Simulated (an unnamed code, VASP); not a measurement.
**One calculation of Ti, two programs**

The input INCAR:

```
SYSTEM = Ti
  ALGO = Fast
  EDIFF = 1E-6
  ENCUT = 520
  GGA = CA
  ISIF = 2
  ISMEAR = 0
  LASPH = .TRUE.
  LCHARG = .FALSE.
  LREAL = .FALSE.
  LWAVE = .FALSE.
  NBANDS = 12
  NELM = 60
  PREC = Accurate
  SIGMA = 0.15
```

Contents of KPOINTS:

```
k-points
0
G
  22 22 22
  0 0 0
```

Contents of POSCAR:

```
Ti
1.0
    0.0000000000      2.3030527680      1.4490808016
    2.3030527680      0.0000000000      1.4490808016
    2.3030527680      2.3030527680      0.0000000000
Ti
1
Direct
    0.0000000000      0.0000000000      0.0000000000
```

Input for the unnamed code:

```yaml
crystal:
  lattice:
    - [0.0, 2.303052768, 1.4490808016]
    - [2.303052768, 0.0, 1.4490808016]
    - [2.303052768, 2.303052768, 0.0]
  atoms:
    - { symbol: Ti, position: [0.0, 0.0, 0.0] }
basis:
  ecutwfc: 520.0
kpoints:
  mp_grid: { grid: [22, 22, 22] }
hamiltonian:
  xc: lda
  pseudopotentials: { kind: paw, paw: { folder: soft_1 } }
scf:
  occupations: { method: gaussian, width: 0.15 }
output:
  forces: true
  stress: true
  eigenvalues: true
```

Alike in both runs: task single point; functional LDA; k mesh 22 × 22 × 22; occupations gaussian, width 0.15 eV; no spin polarisation.

|  | VASP | unnamed code |
| --- | --- | --- |
| version | VASP 6.6.1 | unnamed code |
| potentials or method | VASP PAW LDA potentials, release 64 (Ti_sv), cutoff 520 eV | scalar-relativistic, plane waves, PAW |
| valence electrons in the cell | 12 | 12 |

|  | VASP | unnamed code | unnamed code less VASP |
| --- | --- | --- | --- |
| gap on the k mesh at the Fermi level (eV) | none | none | - |
| pressure (GPa) | 3.8 | 4.1 | +0.22 |
| traceless stress, the component that is largest in VASP (GPa) | -1.80 | -1.74 | +0.060 |

LDA's correlation is that of Perdew and Zunger in VASP and of Perdew and Wang (1992) in the unnamed code. A gap of «none» marks a metal or a gap that the smearing closes.

Cost of the runs:

|  | unnamed code | VASP |
| --- | --- | --- |
| wall time | 3.6 s | not given |
| run on | 1 thread | 1 core |
| processor | AMD EPYC 9R45 (Zen 5) | Intel Xeon Platinum 8488C (Sapphire Rapids) |
| launch command | `dft run input.yaml --threads 1 --pin off --max-ram 2048MiB --backend cpu --events-out ev --progress --plain --runs-dir out` | `mpirun -np 1 vasp_std > vasp.out` |

Each time is that of a single run on a shared host, so it is rough. A time includes anything else that the run computed. The unnamed code was a development build. These times show the scale of the cost.
